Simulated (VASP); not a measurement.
Here is a VASP 6.6.1 calculation.

Contents of INCAR:

```
SYSTEM = ScAl3
PREC = Accurate
ENCUT = 520
EDIFF = 1E-6
ISMEAR = -1
SIGMA = 0.05
LREAL = .FALSE.
LASPH = .TRUE.
NELM = 100
ALGO = Normal
ISIF = 2
LWAVE = .FALSE.
LCHARG = .FALSE.
GGA = PS
IBRION = 2
NSW = 60
EDIFFG = -0.01
```

File KPOINTS:

```
regular mesh
0
G
  6 6 6
  0 0 0
```

The input POSCAR:

```
ScAl3
1.0
    4.0878065700      0.0408780657      0.0000000000
    0.0408780657      4.0878065700      0.0000000000
    0.0000000000      0.0000000000      4.0878065700
Sc Al
1 3
Direct
    0.0000000000      0.0000000000      0.0000000000
    0.5000000000      0.5000000000      0.0000000000
    0.0000000000      0.5000000000      0.5000000000
    0.5000000000      0.0000000000      0.5000000000
```

Potentials or basis: VASP PAW PBE potentials, release 64 (Sc_sv, Al).

Launch:

```bash
$ cat potpaw_PBE.64/Sc_sv/POTCAR potpaw_PBE.64/Al/POTCAR > POTCAR
$ mpirun -np 1 vasp_std > vasp.out
```

**Question.** What does it give for the band gap on the k mesh?

**Answer.** Zero (bands 10 and 11 overlap by 3.75 eV).

Stress tensor (GPa, compression positive):
```
-0.96 -1.12  0.00
-1.12 -0.96  0.00
 0.00  0.00 -0.93
```

Caveat: the PAW data sets were made with another functional, which shifts forces and pressure a little.

The PBEsol relaxation behind this (4 atoms in its input) took 30 s on one MPI rank of Intel Xeon Platinum 8488C (Sapphire Rapids). The host was shared, so the time is rough.
